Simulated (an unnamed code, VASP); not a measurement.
**SnO2: VASP beside the unnamed code**

```xyz
6
Lattice="3.2574 0.0000 0.0000 -1.6287 2.8210 0.0000 0.0000 0.0000 10.3663" Properties=species:S:1:pos:R:3 pbc="T T T"
Sn   -0.4232    0.0000    5.1831
Sn    0.4232    0.0000    0.0000
O     1.1995    0.9403    4.1503
O     2.0579    0.9403    1.0328
O    -0.4292    1.8807    6.2160
O     0.4292    1.8807    9.3334
```

Change from the starting cell: mode 1 frozen in at -0.419 Å, equal normal strain along x, y and z +0.0250.

Alike in both runs: task single point; functional PBEsol; dispersion D3(BJ); k mesh 12 × 12 × 4; occupations gaussian, width 0.05 eV; no spin polarisation.

|  | VASP | unnamed code |
| --- | --- | --- |
| version | VASP 6.6.1 | unnamed code |
| potentials or method | VASP PAW PBE potentials, release 64 (Sn_d, O) | scalar-relativistic, plane waves, PAW |
| plane-wave cutoff (eV) | 520 | 520 |
| valence electrons in the cell | 52 | 52 |

|  | VASP | unnamed code | unnamed code less VASP |
| --- | --- | --- | --- |
| gap on the k mesh at the Fermi level (eV) | 1.78 | 1.80 | +0.020 |
| least direct gap on the mesh (eV) | 2.06 | 2.07 | +0.014 |
| pressure (GPa) | -9.0 | -9.5 | -0.52 |
| traceless stress, the component that is largest in VASP (GPa) | 2.84 | 3.17 | +0.328 |
| rms of the force components (eV/Å) | 0.323 | 0.347 | +0.0244 |

VASP's potentials were made for PBE, not for PBEsol, and the unnamed code warns of the same on its side. Atom by atom the forces differ by 0.025 eV/Å (rms over components).

Time and hardware:

|  | VASP | unnamed code |
| --- | --- | --- |
| wall time | not given | 43 s |
| run on | 1 core | 2 threads |
| processor | Intel Xeon 6975P-C (Granite Rapids) | Arm Neoverse N1 |
| launch command | `mpirun -np 1 vasp_std > vasp.out` | `dft run input.yaml --threads 2 --pin off --max-ram 4096MiB --backend cpu --events-out ev --progress --plain --runs-dir out` |

Each run was timed once on a host shared with other jobs, which can slow it. A time includes anything else that the run computed. The unnamed code was a development build.
